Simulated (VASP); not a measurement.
Runs of VASP 6.6.1 on H. The structure is that of space group Fd-3m (No. 227), or close to it. The cells are those of the table. 

```csv
task,cell,cutoff (eV),gap on the mesh (eV),pressure (GPa),largest force (eV/Å)
single point,"a = 2.125, b = 2.125, c = 2.140 Å, angles 59.8, 59.8, 60.5°, 2 atoms",500,none,-0.6,-
single point,"a = 2.130 Å, angles 60.0°, 2 atoms",500,none,-0.5,0.22
electric field gradients,"a = 2.125, b = 2.125, c = 2.140 Å, angles 59.8, 59.8, 60.5°, 2 atoms",520,none,-0.4,-
electric field gradients,"a = 2.098 Å, angles 62.0°, 2 atoms",520,none,-0.1,0.34
single point,"a = 2.098 Å, angles 62.0°, 2 atoms",520,none,-0.1,0.34
electric field gradients,"a = 2.130 Å, angles 60.0°, 2 atoms",400,none,(a),0.22
```

Alike in all rows: level PBE; potentials or basis VASP PAW PBE potentials, release 64 (H); no spin polarisation; k mesh 14 × 14 × 14; smearing fermi-dirac 0.05 eV.

Estimate the missing entries.

(a) -2.0.

A gap of «none» marks levels without a gap at the run's occupations.

Timing: 6 timed runs behind this (inputs of 2 atoms) took 6.1 to 11 s of wall time each (median 7.2 s), on one MPI rank of Intel Xeon Platinum 8375C (Ice Lake) or Intel Xeon Platinum 8488C (Sapphire Rapids). Launch command: `mpirun -np 1 vasp_std > vasp.out`. The hosts were shared with other jobs, which can slow a run.
